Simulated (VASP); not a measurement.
# Mn (Im-3m) in VASP: notebook

Runs on Mn. Level: PBEsol. Tasks: single point, relaxation of cell and atoms.

Everything below comes from runs of VASP 6.6.1. Logs are shortened: lines on timing, memory, paths and dates and some standing lists are left out, and cuts for length are marked.

## (1) The cell of the first run

Symmetry: Im-3m, No. 229, cubic system. Conventional cell: a = 2.756 Å, b = 2.756 Å, c = 2.756 Å, α = 90.00°, β = 90.00°, γ = 90.00°. Within 3.2 Å of Mn (site symmetry m-3m) lie 14 Mn at 2.39 to 2.76 Å.

This isn't the form of Mn at room conditions, which is a 58-atom cubic cell.

## (2) Single point, PBEsol, collinear spin, ferromagnetic start

INCAR reads:

```
SYSTEM = Mn
PREC = Accurate
ENCUT = 520
EDIFF = 1E-6
ISMEAR = 0
SIGMA = 0.1
LREAL = .FALSE.
LASPH = .TRUE.
NELM = 150
ALGO = Fast
ISIF = 2
LWAVE = .FALSE.
LCHARG = .FALSE.
ISPIN = 2
MAGMOM = -0.49
LORBIT = 11
LMAXMIX = 4
GGA = PS
NBANDS = 16
```

KPOINTS reads:

```
regular mesh
0
G
  22 22 22
  0 0 0
```

POSCAR reads:

```
Mn
1.0
   -1.3778657579      1.3778657579      1.3778657579
    1.3778657579     -1.3778657579      1.3778657579
    1.3778657579      1.3778657579     -1.3778657579
Mn
1
Direct
    0.0000000000      0.0000000000      0.0000000000
```

Potentials or basis: VASP PAW PBE potentials, release 64 (Mn_pv).

On the command line:

```
cat potpaw_PBE.64/Mn_pv/POTCAR > POTCAR
mpirun -np 1 vasp_std > vasp.out
```

OUTCAR:

```text
SYSTEM = Mn
   PREC = Accurate
   ENCUT = 520
   EDIFF = 1E-6
   ISMEAR = 0
   LREAL = .FALSE.
   LASPH = .TRUE.
   NELM = 150
   ISIF = 2
   ISPIN = 2
   LORBIT = 11
   GGA = PS

 ion  position               nearest neighbor table
   1  0.000  0.000  0.000-

  LATTYP: Found a body centered cubic cell.
 ALAT       =     2.7557315158

  Lattice vectors:

 A1 = (  -1.3778657579,   1.3778657579,   1.3778657579)
 A2 = (   1.3778657579,  -1.3778657579,   1.3778657579)
 A3 = (   1.3778657579,   1.3778657579,  -1.3778657579)

Analysis of symmetry for initial positions (statically):
=====================================================================
 Subroutine PRICEL returns:
 Original cell was already a primitive cell.

 Routine SETGRP: Setting up the symmetry group for a
 body centered cubic supercell.

 Subroutine GETGRP returns: Found 48 space group operations
 (whereof 48 operations were pure point group operations)
 out of a pool of 48 trial point group operations.

The static configuration has the point symmetry O_h .

Analysis of symmetry for dynamics (positions and initial velocities):
=====================================================================
 Subroutine PRICEL returns:
 Original cell was already a primitive cell.

 Routine SETGRP: Setting up the symmetry group for a
 body centered cubic supercell.

 Subroutine GETGRP returns: Found 48 space group operations
 (whereof 48 operations were pure point group operations)
 out of a pool of 48 trial point group operations.

The dynamic configuration has the point symmetry O_h .

Analysis of structural, dynamic, and magnetic symmetry:
=====================================================================
 Subroutine PRICEL returns:
 Original cell was already a primitive cell.

 Routine SETGRP: Setting up the symmetry group for a
 body centered cubic supercell.

 Subroutine GETGRP returns: Found 48 space group operations
 (whereof 48 operations were pure point group operations)
 out of a pool of 48 trial point group operations.

The overall configuration has the point symmetry O_h .

 Subroutine INISYM returns: Found 48 space group operations
 (whereof 48 operations are pure point group operations),
 and found     1 'primitive' translations

----------------------------------------------------------------------------------------

                                     Primitive cell

  volume of cell :      10.4636

[... 102 lines left out ...]
   EFERMI_NEDOS =   21; number of points for ismear=-14 and -15
   IALGO  =     68    algorithm
   IMIX   =      4    mixing-type and parameters
     AMIX     =   0.40;   BMIX     =  1.00
     AMIX_MAG =   1.60;   BMIX_MAG =  1.00
  volume/ion in A,a.u.               =      10.46        70.61
  Fermi-wavevector in a.u.,A,eV,Ry     =   1.759931  3.325788 42.142116  3.097358
  Thomas-Fermi vector in A             =   2.828797
   LORBIT       =     11    0 simple, 1 ext, 2 COOP (PROOUT), +10 PAW based schemes
   GGA     = PS    functional components
   LHFCALC =     F    Hartree Fock is set to
   AEXX    =    0.0000 exact exchange contribution
   IVDW    =     0    specifies the selected vdW correction
   LEPSILON=     F    determine dielectric tensor
   LRPA    =     F    only Hartree local field effects (RPA)
 spin polarized calculation
 RMM-DIIS sequential band-by-band and
 Gauss-broadening in eV      SIGMA  =   0.10
  energy-cutoff  :      520.00
  volume of cell :       10.46
 maximum number of plane-waves:       321
 NGX is ok and might be reduce to    18
   NGX =  9   NGY =  9   NGZ =  9

 number of electron      12.9999979 magnetization      -0.6438389

 Free energy of the ion-electron system (eV)
  ---------------------------------------------------
  ext. energy  EPLUGINS =         0.00000000
  ---------------------------------------------------
  free energy    TOTEN  =        -9.59779848 eV

  energy without entropy =       -9.58812280  energy(sigma->0) =       -9.59296064

 E-fermi :  11.0393     XC(G=0): -14.3513

 val. band max:       11.0391811845   @ k =  -0.4545   0.4545   0.0455
 cond. band min:      11.0395087712   @ k =  -0.2727   0.4091   0.0909
 fundamental gap:      0.0003275867
 Fermi energy:        11.0392606741

 spin component 1

 k-point     1 :       0.0000    0.0000    0.0000
  band No.  band energies     occupation
      1     -36.3728      1.00000
      2     -36.3728      1.00000
      3     -36.3728      1.00000
      4       2.3324      1.00000
      5       9.7237      1.00000
      6       9.7237      1.00000
[... 435 lines left out ...]
      5       9.2330      1.00000
      6       9.3669      1.00000
[... 8 lines left out ...]
     15      44.0100      0.00000
     16      46.6817      0.00000

 [... further k-points ...]

 spin component 2

 k-point     1 :       0.0000    0.0000    0.0000
  band No.  band energies     occupation
      1     -37.0924      1.00000
      2     -37.0924      1.00000
      3     -37.0924      1.00000
      4       2.2042      1.00000
      5       9.1751      1.00000
      6       9.1751      1.00000
[... 435 lines left out ...]
      5       8.7073      1.00000
      6       8.8376      1.00000
[... 8 lines left out ...]
     15      43.6743      0.00000
     16      45.5974      0.00000

 [... further k-points ...]

------------------------ aborting loop because EDIFF is reached ----------------------------------------

  FORCE on cell =-STRESS in cart. coord.  units (eV):
  Direction    XX          YY          ZZ          XY          YZ          ZX
  --------------------------------------------------------------------------------------
  -------------------------------------------------------------------------------------
  Total        0.0087729      0.0087729      0.0087729      0.0000000     -0.0000000     -0.0000000
  in kB        1.3433042      1.3433042      1.3433042      0.0000000     -0.0000000     -0.0000000
  external PRESSURE =       1.3433042 kB  Pullay stress =       0.0000000 kB

 VOLUME and BASIS-vectors are now :
 -----------------------------------------------------------------------------
  energy-cutoff  :      520.00
  volume of cell :       10.46
      direct lattice vectors                 reciprocal lattice vectors
    -1.377865758  1.377865758  1.377865758     0.000000000  0.362880054  0.362880054
     1.377865758 -1.377865758  1.377865758     0.362880054  0.000000000  0.362880054
     1.377865758  1.377865758 -1.377865758     0.362880054  0.362880054  0.000000000

 POSITION                                       TOTAL-FORCE (eV/Angst)
 -----------------------------------------------------------------------------------
      0.00000      0.00000      0.00000         0.000000      0.000000      0.000000
 -----------------------------------------------------------------------------------
    total drift:                                0.000000      0.000000      0.000000

  FREE ENERGIE OF THE ION-ELECTRON SYSTEM (eV)
  ---------------------------------------------------
  free  energy   TOTEN  =        -9.5977984822 eV

  energy  without entropy=       -9.5881228028  energy(sigma->0) =       -9.59296064

 total charge

# of ion       s       p       d       tot
------------------------------------------
    1        0.431   6.433   5.172  12.036

 magnetization (x)

# of ion       s       p       d       tot
------------------------------------------
    1        0.003   0.008  -0.649  -0.638
```

stdout:

```text
POSCAR found type information on POSCAR Mn
 POSCAR found :  1 types and       1 ions
 scaLAPACK will be used
 -----------------------------------------------------------------------------
|                                                                             |
|                                                                             |
|     You enforced a specific xc type in the INCAR file but a different       |
|     I HOPE YOU KNOW WHAT YOU ARE DOING!                                     |
|                                                                             |
 -----------------------------------------------------------------------------

 LDA part: xc-table for (Slater+PW92), standard interpolation
 POSCAR, INCAR and KPOINTS ok, starting setup
 FFT: planning ... GRIDC
 FFT: planning ... GRID_SOFT
 FFT: planning ... GRID
 WAVECAR not read
 entering main loop
WARNING in EDDRMM: call to ZHEGV failed, returncode =   8  4     14
WARNING in EDDRMM: call to ZHEGV failed, returncode =   6  3     16
```

Run time: 1.8 min. Hardware: 1 thread of Intel Xeon Platinum 8259CL at 2.50GHz (Skylake/Cascade Lake), shared host; peak memory 0.2 GiB.

Results:

* Free energy: -9.5978 eV
* Pressure: 0.1 GPa
* Net moment: -0.64 μB per cell
* Site moments: Mn -0.64 μB
* Valence electrons inside the program's atomic spheres: Mn 12.04

Caveat: the PAW data sets were made with another functional, which shifts forces and pressure a little.

## (3) Relaxation of cell and atoms, PBEsol, collinear spin, ferromagnetic start

This run uses another cell than the first one, of 10.43 Å³/atom.

INCAR reads:

```
SYSTEM = Mn
PREC     = Accurate       ! precision mode
ENCUT    = 600            ! plane-wave cutoff, eV
EDIFF    = 1E-6           ! SCF threshold, eV
ISMEAR   = 0              ! smearing method
SIGMA    = 0.1            ! smearing width, eV
LREAL    = .False.        ! projectors in reciprocal space
LASPH    = .True.         ! aspherical terms in the spheres
NELM     = 150            ! most SCF steps
ALGO     = Normal         ! electronic algorithm
ISIF     = 3              ! what is computed and relaxed
LWAVE    = .False.        ! write WAVECAR
LCHARG   = .False.        ! write CHGCAR
ISPIN    = 2              ! spin polarisation
MAGMOM   = -0.49          ! initial moments
LORBIT   = 11             ! projections on sites
LMAXMIX  = 4              ! l up to which the mixer works
GGA      = PS             ! functional
IBRION   = 2              ! ionic algorithm
NSW      = 80             ! ionic steps
EDIFFG   = -0.01          ! ionic threshold
```

KPOINTS reads:

```
Automatic mesh
0
Gamma
  22 22 22
  0 0 0
```

POSCAR reads:

```
Mn
1.0
   -1.3761773965      1.3761773965      1.3761773965
    1.3761773965     -1.3761773965      1.3761773965
    1.3761773965      1.3761773965     -1.3761773965
Mn
1
Direct
    0.0000000000      0.0000000000      0.0000000000
```

Potentials or basis: VASP PAW PBE potentials, release 64 (Mn_pv).

On the command line:

```
cat potpaw_PBE.64/Mn_pv/POTCAR > POTCAR
mpirun -np 1 vasp_std > vasp.out
```

Run time: 2.5 min. Hardware: 1 thread of Intel Xeon Platinum 8259CL at 2.50GHz (Skylake/Cascade Lake), shared host; peak memory 0.2 GiB.

The run converged. Its results:

- Free energy: -9.5977 eV
- Relaxed volume: 10.46 Å³/atom
- Relaxed cell: a = 2.386 Å, b = 2.386 Å, c = 2.386 Å, α = 109.47°, β = 109.47°, γ = 109.47°
- Space group after relaxing (to 0.1 Å): Im-3m (No. 229)
- Energy gained by relaxing: 0.1 meV/atom
- Ionic steps: 3
- Pressure after relaxing: -0.1 GPa
- Net moment: -0.64 μB per cell
- Site moments: Mn -0.64 μB
- Valence electrons inside the program's atomic spheres: Mn 12.04

The path:
```csv
step,energy change (eV),largest force (eV/Å),pressure (GPa),volume (Å³)
1,0.0000,0.0000,1.01,10.43
2,0.0002,0.0000,-1.21,10.53
3,-0.0001,0.0000,-0.10,10.46
```

Final structure:
```
Mn
1.0
    -1.37776    1.37776    1.37776
     1.37776   -1.37776    1.37776
     1.37776    1.37776   -1.37776
Mn
1
Direct
  0.00000 0.00000 0.00000
```

Levels at points of the mesh, in eV from the Fermi level:
Spin up:
| k point | band 3 | band 4 | band 5 | band 6 | band 7 | band 8 | band 9 | band 10 |
| --- | --- | --- | --- | --- | --- | --- | --- | --- |
| (0.00, 0.00, 0.00) | -47.41 | -8.71 | -1.32 | -1.32 | -1.32 | 0.78 | 0.78 | 23.99 |
| (0.50, 0.00, 0.00) | -47.42 | -4.91 | -2.87 | 0.76 | 0.77 | 1.11 | 2.42 | 9.86 |
| (0.50, 0.50, 0.50) | -48.00 | -4.72 | -4.72 | 2.03 | 2.03 | 2.03 | 10.91 | 10.91 |
Spin down:
| k point | band 5 | band 6 | band 7 | band 8 | band 9 | band 10 |
| --- | --- | --- | --- | --- | --- | --- |
| (0.00, 0.00, 0.00) | -1.86 | -1.86 | -1.86 | 0.02 | 0.02 | 23.96 |
| (0.50, 0.00, 0.00) | -3.36 | 0.05 | 0.33 | 0.65 | 1.78 | 9.42 |
| (0.50, 0.50, 0.50) | -5.22 | 1.41 | 1.41 | 1.41 | 10.76 | 10.76 |

Caveat: the PAW data sets were made with another functional, which shifts forces and pressure a little.
